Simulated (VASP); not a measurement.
# ZnS in VASP: single point with PBE+D3(BJ)

Aim: the single point of ZnS with PBE+D3(BJ).

Everything below comes from runs of VASP 6.6.1. Logs are shortened: lines on timing, memory, paths and dates and some standing lists are left out, and cuts for length are marked.

## (1) The cell of the first run

The cell holds a slab with vacuum, 4 atoms: a = 3.870 Å, b = 3.870 Å, c = 32.607 Å, α = 90.00°, β = 90.00°, γ = 120.00°.

## (2) Single point, PBE+D3(BJ)

INCAR reads:

```
SYSTEM = ZnS
ALGO = Normal
DIPOL = 0.5 0.5 0.500
EDIFF = 1E-6
ENCUT = 400
GGA = PE
GGA_COMPAT = .FALSE.
IDIPOL = 3
ISIF = 2
ISMEAR = 0
IVDW = 12
LASPH = .TRUE.
LCHARG = .TRUE.
LDIPOL = .TRUE.
LELF = .TRUE.
LREAL = .FALSE.
LVACPOTAV = .TRUE.
LVHAR = .TRUE.
LWAVE = .FALSE.
NBANDS = 26
NELM = 120
NELMDL = -8
PREC = Accurate
SIGMA = 0.02
```

KPOINTS reads:

```
k-points
0
G
  6 6 1
  0 0 0
```

POSCAR reads:

```
ZnS
1.0
    3.8699331670      0.0000000000      0.0000000000
   -1.9349665835      3.3514604335      0.0000000000
    0.0000000000      0.0000000000     32.6074588699
Zn S
2 2
Direct
    0.3333333333      0.6666666667      0.4598183140
    0.6666666667      0.3333333333      0.5387805311
    0.6666666667      0.3333333333      0.4506032938
    0.0000000000      0.0000000000      0.5507978611
```

Potentials or basis: VASP PAW PBE potentials, release 64 (Zn, S).

Command:

```console
cat potpaw_PBE.64/Zn/POTCAR potpaw_PBE.64/S/POTCAR > POTCAR
mpirun -np 1 vasp_std > vasp.out
```

OUTCAR:

```text
SYSTEM = ZnS
   EDIFF = 1E-6
   ENCUT = 400
   GGA = PE
   ISIF = 2
   ISMEAR = 0
   IVDW = 12
   LASPH = .TRUE.
   LREAL = .FALSE.
   NELM = 120
   NELMDL = -8
   PREC = Accurate
 IVDW          = 12

 ion  position               nearest neighbor table
   1  0.333  0.667  0.460-   3 2.25   3 2.25   3 2.25
   2  0.667  0.333  0.539-   4 2.27   4 2.27   4 2.27   3 2.88
   3  0.667  0.333  0.451-   1 2.25   1 2.25   1 2.25   2 2.88
   4  0.000  0.000  0.551-   2 2.27   2 2.27   2 2.27

  LATTYP: Found a hexagonal cell.
 ALAT       =     3.8699331670
 C/A-ratio  =     8.4258454766

  Lattice vectors:

 A1 = (   3.8699331670,   0.0000000000,   0.0000000000)
 A2 = (  -1.9349665835,   3.3514604335,   0.0000000000)
 A3 = (   0.0000000000,   0.0000000000,  32.6074588699)

Analysis of symmetry for initial positions (statically):
=====================================================================
 Subroutine PRICEL returns:
 Original cell was already a primitive cell.

 Routine SETGRP: Setting up the symmetry group for a
 hexagonal supercell.

 Subroutine GETGRP returns: Found  6 space group operations
 (whereof  6 operations were pure point group operations)
 out of a pool of 24 trial point group operations.

The static configuration has the point symmetry C_3v.

Analysis of symmetry for dynamics (positions and initial velocities):
=====================================================================
 Subroutine PRICEL returns:
 Original cell was already a primitive cell.

 Routine SETGRP: Setting up the symmetry group for a
 hexagonal supercell.

 Subroutine GETGRP returns: Found  6 space group operations
 (whereof  6 operations were pure point group operations)
 out of a pool of 24 trial point group operations.

The dynamic configuration has the point symmetry C_3v.

 Subroutine INISYM returns: Found  6 space group operations
 (whereof  6 operations are pure point group operations),
 and found     1 'primitive' translations

----------------------------------------------------------------------------------------

                                     Primitive cell

  volume of cell :     422.9164

  direct lattice vectors                    reciprocal lattice vectors
     3.869933167  0.000000000  0.000000000     0.258402395  0.149188692  0.000000000
    -1.934966584  3.351460433  0.000000000     0.000000000  0.298377385  0.000000000
     0.000000000  0.000000000 32.607458870     0.000000000  0.000000000  0.030667830

  length of vectors
     3.869933167  3.869933167 32.607458870     0.298377385  0.298377385  0.030667830

[... 72 lines left out ...]
   ISIF   =      2    stress and relaxation
   ISYM   =      2    0-nonsym 1-usesym 2-fastsym
   POTIM  = 0.5000    time-step for ionic-motion
   TEBEG  =    0.0;   TEEND  =   0.0 temperature during run
   PSTRESS=    0.0 pullay stress
   NELECT =      36.0000    total number of electrons
   NUPDOWN=      -1.0000    fix difference up-down
   EMIN   =  10.00;   EMAX   =-10.00  energy-range for DOS
   EFERMI =   0.00;   METHOD = LEGACY
   ISMEAR =     0;   SIGMA  =   0.02  broadening in eV -4-tet -1-fermi 0-gaus
   EFERMI_NEDOS =   21; number of points for ismear=-14 and -15
   IALGO  =     38    algorithm
   IMIX   =      4    mixing-type and parameters
     AMIX     =   0.40;   BMIX     =  1.00
     AMIX_MAG =   1.60;   BMIX_MAG =  1.00
  volume/ion in A,a.u.               =     105.73       713.50
  Fermi-wavevector in a.u.,A,eV,Ry     =   0.720152  1.360890  7.056238  0.518619
  Thomas-Fermi vector in A             =   1.809531
   LORBIT       =      0    0 simple, 1 ext, 2 COOP (PROOUT), +10 PAW based schemes
   GGA     = PE    functional components
   LHFCALC =     F    Hartree Fock is set to
   AEXX    =    0.0000 exact exchange contribution
   IVDW    =    12    specifies the selected vdW correction
   LEPSILON=     F    determine dielectric tensor
   LRPA    =     F    only Hartree local field effects (RPA)
 non-spin polarized calculation
 Gauss-broadening in eV      SIGMA  =   0.02
  energy-cutoff  :      400.00
  volume of cell :      422.92
 maximum number of plane-waves:      7715
 NGX is ok and might be reduce to    28
   NGX = 13   NGY = 13   NGZ =107

 number of electron      36.0000020 magnetization

 dipolmoment           0.000000      0.000000      0.081970 electrons x Angstroem

 Free energy of the ion-electron system (eV)
  ---------------------------------------------------
  ext. energy  EPLUGINS =         0.00000000
  ---------------------------------------------------
  free energy    TOTEN  =       -12.80512469 eV

  energy without entropy =      -12.80512469  energy(sigma->0) =      -12.80512469

 E-fermi :  -4.3085     XC(G=0):  -2.1846

 val. band max:       -4.4550453077   @ k =   0.0000   0.0000   0.0000
 cond. band min:      -2.5994621596   @ k =   0.0000   0.0000   0.0000
 fundamental gap:      1.8555831481
 Fermi energy:        -4.3084620020

 k-point     1 :       0.0000    0.0000    0.0000
  band No.  band energies     occupation
      1     -17.6452      2.00000
      2     -16.5223      2.00000
      3     -11.6101      2.00000
      4     -11.6101      2.00000
      5     -11.0382      2.00000
      6     -11.0382      2.00000
[... 192 lines left out ...]
     25       4.0544      0.00000
     26       4.7397      0.00000

------------------------ aborting loop because EDIFF is reached ----------------------------------------

 Edisp (eV)   -0.84502

 E8    (eV) :    -0.3516

  FORCE on cell =-STRESS in cart. coord.  units (eV):
  Direction    XX          YY          ZZ          XY          YZ          ZX
  --------------------------------------------------------------------------------------
  -------------------------------------------------------------------------------------
  Total      -0.32461    -0.32461    -0.11853     0.00000     0.00000     0.00000
  in kB      -1.22973    -1.22973    -0.44904     0.00000     0.00000     0.00000
  external pressure =       -0.97 kB  Pullay stress =        0.00 kB

 VOLUME and BASIS-vectors are now :
 -----------------------------------------------------------------------------
  energy-cutoff  :      400.00
  volume of cell :      422.92
      direct lattice vectors                 reciprocal lattice vectors
     3.869933167  0.000000000  0.000000000     0.258402395  0.149188692  0.000000000
    -1.934966584  3.351460433  0.000000000     0.000000000  0.298377385  0.000000000
     0.000000000  0.000000000 32.607458870     0.000000000  0.000000000  0.030667830

 POSITION                                       TOTAL-FORCE (eV/Angst)
 -----------------------------------------------------------------------------------
     -0.00000      2.23431     14.99351        -0.000000      0.000000      0.010734
      1.93497      1.11715     17.56826         0.000000     -0.000000     -0.016699
      1.93497      1.11715     14.69303         0.000000      0.000000     -0.010530
      0.00000      0.00000     17.96012        -0.000000      0.000000      0.016495
 -----------------------------------------------------------------------------------
    total drift:                               -0.000002     -0.000001     -0.004657

  FREE ENERGIE OF THE ION-ELECTRON SYSTEM (eV)
  ---------------------------------------------------
  free  energy   TOTEN  =       -13.6501400957 eV

  energy  without entropy=      -13.6501400957  energy(sigma->0) =      -13.65014010

 vacuum level on the upper side and lower side of the slab         2.084         0.940
```

OSZICAR:

```text
N       E                     dE             d eps       ncg     rms          rms(c)
DAV:   1     0.196407443000E+03    0.19641E+03   -0.12152E+04   396   0.871E+02
DAV:   2     0.136986906762E+02   -0.18271E+03   -0.17714E+03   448   0.222E+02
DAV:   3    -0.129766886004E+02   -0.26675E+02   -0.26349E+02   448   0.811E+01
[... 17 lines left out ...]
DAV:  21    -0.128051151350E+02   -0.42996E-04   -0.15910E-06   322   0.435E-03    0.195E-03
DAV:  22    -0.128051195482E+02   -0.44132E-05   -0.13454E-07   310   0.217E-03    0.146E-03
DAV:  23    -0.128051225632E+02   -0.30150E-05   -0.37796E-08   296   0.124E-03    0.556E-04
DAV:  24    -0.128051242070E+02   -0.16438E-05   -0.29913E-08   288   0.147E-03    0.614E-04
DAV:  25    -0.128051246912E+02   -0.48418E-06   -0.12383E-08   314   0.592E-04
   1 F= -.13650140E+02 E0= -.13650140E+02  d E =-.293899E-26
```

stdout:

```text
POSCAR found type information on POSCAR ZnS
 POSCAR found :  2 types and       4 ions
 scaLAPACK will be used
 LDA part: xc-table for (Slater+PW92), standard interpolation
 POSCAR, INCAR and KPOINTS ok, starting setup
 FFT: planning ... GRIDC
 FFT: planning ... GRID_SOFT
 FFT: planning ... GRID
 WAVECAR not read
 entering main loop
 -----------------------------------------------------------------------------
|                                                                             |
|           W    W    AA    RRRRR   N    N  II  N    N   GGGG   !!!           |
|           W    W   A  A   R    R  NN   N  II  NN   N  G    G  !!!           |
|           W    W  A    A  R    R  N N  N  II  N N  N  G       !!!           |
|           W WW W  AAAAAA  RRRRR   N  N N  II  N  N N  G  GGG   !            |
|           WW  WW  A    A  R   R   N   NN  II  N   NN  G    G                |
|           W    W  A    A  R    R  N    N  II  N    N   GGGG   !!!           |
|                                                                             |
|     Did not find any points to average over, which means that no vacuum     |
|     field-free region was found. Please increase the size of  your cell     |
|     in the dimension of the dipole correction to obtain accurate            |
|     workfunction values.                                                    |
|                                                                             |
 -----------------------------------------------------------------------------
```

Run time: 1.8 min. Hardware: 1 thread of Intel Xeon (Emerald Rapids), shared host; peak memory 0.43 GiB.

Results:

```
Free energy                : -13.6501 eV
Largest force              : 0.017 eV/Å
Band gap on the k mesh     : 1.86 eV
Dispersion energy per atom : -0.211 eV
```

Forces in eV/Å, atoms in the order of the input:
```
Zn   0.000  0.000  0.011
Zn   0.000  0.000 -0.017
S    0.000  0.000 -0.011
S    0.000  0.000  0.016
```

Levels at points of the mesh, in eV from the valence-band top:
```
           k point  band 14  band 15  band 16  band 17  band 18  band 19  band 20  band 21  band 22  band 23
(0.00, 0.00, 0.00)    -0.99    -0.99    -0.82     0.00     0.00     1.86     2.89     4.95     5.57     6.02
(0.50, 0.00, 0.00)    -4.36    -2.49    -1.63    -1.36    -0.44     2.68     3.82     4.28     5.77     7.82
```
